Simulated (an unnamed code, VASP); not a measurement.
WC in VASP and in the unnamed code

Contents of INCAR:

```
  ALGO = Normal
  EDIFF = 1E-6
  ENCUT = 520
  GGA = PE
  ISIF = 2
  ISMEAR = 0
  LASPH = True
  LCHARG = False
  LREAL = False
  LWAVE = False
  NBANDS = 16
  NELM = 80
  PREC = Accurate
  SIGMA = 0.15
```

The input KPOINTS:

```
k-points
0
Gamma
  18 18 16
```

Contents of POSCAR:

```
WC
1.0
    2.9005014360      0.0000000000      0.0000000000
   -1.4502507180      2.5119079273      0.0062797698
    0.0000000000      0.0070725000      2.8290000000
W C
1 1
Direct
    0.0000000000      0.0000000000      0.0000000000
    0.6666666667      0.3333333333      0.5000000000
```

Input for the unnamed code:

```yaml
crystal:
  lattice:
    - [2.900501436, 0.0, 0.0]
    - [-1.450250718, 2.5119079273, 0.0062797698]
    - [0.0, 0.0070725, 2.829]
  atoms:
    - { symbol: W, position: [0.0, 0.0, 0.0] }
    - { symbol: C, position: [0.6666666667, 0.3333333333, 0.5] }
basis:
  ecutwfc: 420
kpoints:
  mp_grid: { grid: [18, 18, 16] }
hamiltonian:
  xc: pbe
scf:
  occupations: { method: gaussian, width: 0.15 }
output:
  forces: true
  stress: true
  eigenvalues: true
```

Change from the starting cell: strain +0.0050 x Voigt [0, 0, 0, 1, 0, 0], atoms carried along.

Alike in both runs: task single point; functional PBE; k mesh 18 × 18 × 16; occupations gaussian, width 0.15 eV; no spin polarisation.

|  | VASP | unnamed code |
| --- | --- | --- |
| version | VASP 6.6.1 | unnamed code |
| potentials or method | VASP PAW PBE potentials, release 64 (W_sv, C) | scalar-relativistic, plane waves, PAW |
| plane-wave cutoff (eV) | 520 | 420 |
| valence electrons in the cell | 18 | 18 |

The unnamed code gave:

- gap on the k mesh at the Fermi level (eV): none
- pressure (GPa): 8.5
- traceless stress, the component that is largest in VASP (GPa): -1.61

Task: What did VASP give for the same quantities?

Result: gap on the k mesh at the Fermi level (eV): none; pressure (GPa): 9.6; traceless stress, the component that is largest in VASP (GPa): -1.61.

A gap of «none» marks a metal or a gap that the smearing closes. The functional is the same, so the differences come from potentials, cutoffs and numerics.

Neither program's run includes spin-orbit coupling.

Time and hardware:

|  | VASP | unnamed code |
| --- | --- | --- |
| wall time | not given | 11 s |
| run on | 1 core | 1 thread |
| processor | Intel Xeon 6975P-C (Granite Rapids) | AMD EPYC 9R45 (Zen 5) |
| launch command | `mpirun -np 1 vasp_std > vasp.out` | `dft run input.yaml --threads 1 --pin off --max-ram 2560MiB --backend cpu --events-out ev --progress --plain --runs-dir out` |

Each run was timed once on a shared host, so it is rough. A run may also have computed things that aren't shown. The unnamed code was a development build.
